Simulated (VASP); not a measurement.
Crystal: Y.

```
Y
1.0
     0.00000    3.45312    3.45312
     3.45312    0.00000    3.45312
     3.45312    3.45312    0.00000
Y
2
Cartesian
  -0.8633 -0.8633 -0.8633
  0.8633 0.8633 0.8633
```

This isn't the form of Y at room conditions, which is hcp.

* Program: VASP 6.6.1
* Task: relaxation of cell and atoms
* Functional: PBE
* Potentials or basis: VASP PAW PBE potentials, release 64 (Y_sv)
* Cutoff: 500 eV
* k mesh: 11 × 11 × 11
* Occupations: fermi-dirac, width 0.1 eV
* Spin: no spin polarisation

At the start: pressure 0.9 GPa; volume 41.17 Å³/atom.

**Question.** Where does the relaxation end?

**Answer.** Over 4 steps the energy falls by 9.1 meV/atom and the volume is 44.76 Å³/atom (+8.7 %); space group Fd-3m (No. 227, to 0.1 Å) before and after.

The path:
| step | energy change (eV) | largest force (eV/Å) | pressure (GPa) | volume (Å³) |
| --- | --- | --- | --- | --- |
| 1 | 0.0000 | 0.0000 | 0.91 | 82.35 |
| 2 | -0.0121 | 0.0000 | 0.48 | 85.18 |
| 3 | -0.0179 | 0.0000 | 0.10 | 88.58 |
| 4 | -0.0182 | 0.0000 | 0.01 | 89.52 |

Final structure:
```
CELL_PARAMETERS angstrom
0.00000 3.55061 3.55061
3.55061 0.00000 3.55061
3.55061 3.55061 0.00000
ATOMIC_POSITIONS crystal
Y 0.87500 0.87500 0.87500
Y 0.12500 0.12500 0.12500
```

Run time: the PBE cell relaxation behind this (2 atoms in its input) needed 4.2 min of wall time on one MPI rank of Intel Xeon (Emerald Rapids). Launch command: `mpirun -np 1 vasp_std > vasp.out`. The host was shared with other jobs.
